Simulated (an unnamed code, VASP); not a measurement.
**KF in VASP and in the unnamed code**

INCAR

```
PREC = Accurate
ENCUT = 600
EDIFF = 1E-6
ISMEAR = 1
SIGMA = 0.27211386245988
LREAL = F
LASPH = T
NELM = 120
ALGO = Normal
ISIF = 2
LWAVE = F
LCHARG = F
GGA = PE
NBANDS = 15
GGA_COMPAT = F
```

Contents of KPOINTS:

```
Automatic mesh
0
Gamma
  8 8 8
```

The input POSCAR:

```
KF
1.0
    0.0000000000      2.6544134050      2.6544134050
    2.6544134050      0.0000000000      2.6544134050
    2.6544134050      2.6544134050      0.0000000000
K F
1 1
Direct
    0.0000000000      0.0000000000      0.0000000000
    0.5000000000      0.5000000000      0.5000000000
```

Input for the unnamed code:

```yaml
crystal:
  lattice:
    - [0.0, 2.654413405, 2.654413405]
    - [2.654413405, 0.0, 2.654413405]
    - [2.654413405, 2.654413405, 0.0]
  atoms:
    - { symbol: K, position: [0.0, 0.0, 0.0] }
    - { symbol: F, position: [0.5, 0.5, 0.5] }
basis:
  ecutwfc: 420
  ecutrho_ratio: 5
kpoints:
  mp_grid: { grid: [8, 8, 8] }
hamiltonian:
  xc: pbe
scf:
  occupations: { method: methfessel_paxton, width: "0.02 Ry" }
output:
  forces: true
  stress: true
  eigenvalues: true
```

Alike in both runs: task single point; functional PBE; k mesh 8 × 8 × 8; no spin polarisation.

|  | VASP | unnamed code |
| --- | --- | --- |
| version | VASP 6.6.1 | unnamed code |
| potentials or method | VASP PAW PBE potentials, release 64 (K_sv, F) | scalar-relativistic, plane waves, PAW |
| plane-wave cutoff (eV) | 600 | 420 |
| occupations | methfessel-paxton of order 1, width 0.272114 eV | methfessel-paxton of order 1 |
| valence electrons in the cell | 16 | 16 |

|  | VASP | unnamed code | unnamed code less VASP |
| --- | --- | --- | --- |
| gap on the k mesh at the Fermi level (eV) | 6.28 | 6.29 | +0.007 |
| least direct gap on the mesh (eV) | 6.28 | 6.29 | +0.007 |
| pressure (GPa) | 2.0 | 2.1 | +0.13 |

Run times:

- unnamed code: 1.8 s of wall time on 1 thread of an Arm Neoverse N1, started by `dft run input.yaml --threads 1 --pin off --max-ram 2048MiB --backend cpu --events-out ev --progress --plain --runs-dir out`.

Each time is that of a single run on a host shared with other jobs, which can slow it. A time includes anything else that the run computed. The unnamed code was a development build. These times show the scale of the cost.
